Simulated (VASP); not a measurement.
BN, 2 atoms in the cell. The cell holds a slab with vacuum, 2 atoms: a = 2.505 Å, b = 2.505 Å, c = 28.000 Å, α = 90.00°, β = 90.00°, γ = 120.00°. 

| Property | Result |
| --- | --- |
| Program | VASP 6.6.1 |
| Task | single point |
| Functional | r2SCAN |
| Potentials or basis | VASP PAW PBE potentials, release 64 (B, N) |
| Cutoff | 580 eV |
| k mesh | 12 × 12 × 1 |
| Occupations | gaussian, width 0.02 eV |
| Spin | no spin polarisation |
| Dipole correction | yes |
| Further INCAR settings | ALGO = Normal; EDIFF = 1e-06; NBANDS = 11 |

Potentials or basis: VASP PAW PBE potentials, release 64 (B, N).

Command:

```bash
$ cat potpaw_PBE.64/B/POTCAR potpaw_PBE.64/N/POTCAR > POTCAR
$ cp INCAR.step1 INCAR
$ mpirun -np 1 vasp_std > vasp.out
$ cp INCAR.step2 INCAR
$ mpirun -np 1 vasp_std > vasp.out
```

Hardware: 1 thread of AMD EPYC 9R45 96-Core Processor (Zen 5), with other jobs on the host.

Problem. How long does it take, and how much memory?

Solution. Run time: 2.1 min on 1 thread of AMD EPYC 9R45 96-Core Processor (Zen 5), on a shared host, peak memory 0.29 GiB. Counts: k points 19.
